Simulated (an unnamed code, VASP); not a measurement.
## Two plane-wave programs on GaP

```xyz
2
Lattice="0.0000 2.7533 2.7533 2.7533 0.0000 2.7533 2.7533 2.7533 0.0000" Properties=species:S:1:pos:R:3 pbc="T T T"
Ga    0.0000    0.0000    0.0000
P     1.3767    1.3767    1.3767
```

Alike in both runs: functional PBE; k mesh 10 × 10 × 10; occupations gaussian, width 0.02 eV; no spin polarisation.

The unnamed code relaxed the structure, and its values are those at the end. VASP's run is a single point on that final structure, the one shown.

|  | VASP | unnamed code |
| --- | --- | --- |
| version | VASP 6.6.1 | unnamed code |
| potentials or method | VASP PAW PBE potentials, release 64 (Ga_d, P) | scalar-relativistic, plane waves, PAW |
| plane-wave cutoff (eV) | 500 | 420 |
| valence electrons in the cell | 18 | 18 |

The unnamed code gave:

* gap on the k mesh at the Fermi level (eV): 1.58
* least direct gap on the mesh (eV): 1.58
* pressure (GPa): 0.0

Task: What did VASP give for the same quantities?

Result: gap on the k mesh at the Fermi level (eV): 1.57; least direct gap on the mesh (eV): 1.57; pressure (GPa): -0.1.

With one functional, cell and mesh, what is left measures potentials, basis and numerics.

How long it took:

- unnamed code: 6.4 s of wall time on 4 threads of an AMD EPYC 7R43 (Zen 3), started by `dft run input.yaml --threads 4 --pin off --max-ram 10240MiB --backend cpu --events-out ev --progress --plain --runs-dir out`.

Each time is that of a single run on a host shared with other jobs, which can slow it. The unnamed code's time covers its whole relaxation, of 5 steps. The unnamed code was a development build. These times show the scale of the cost.
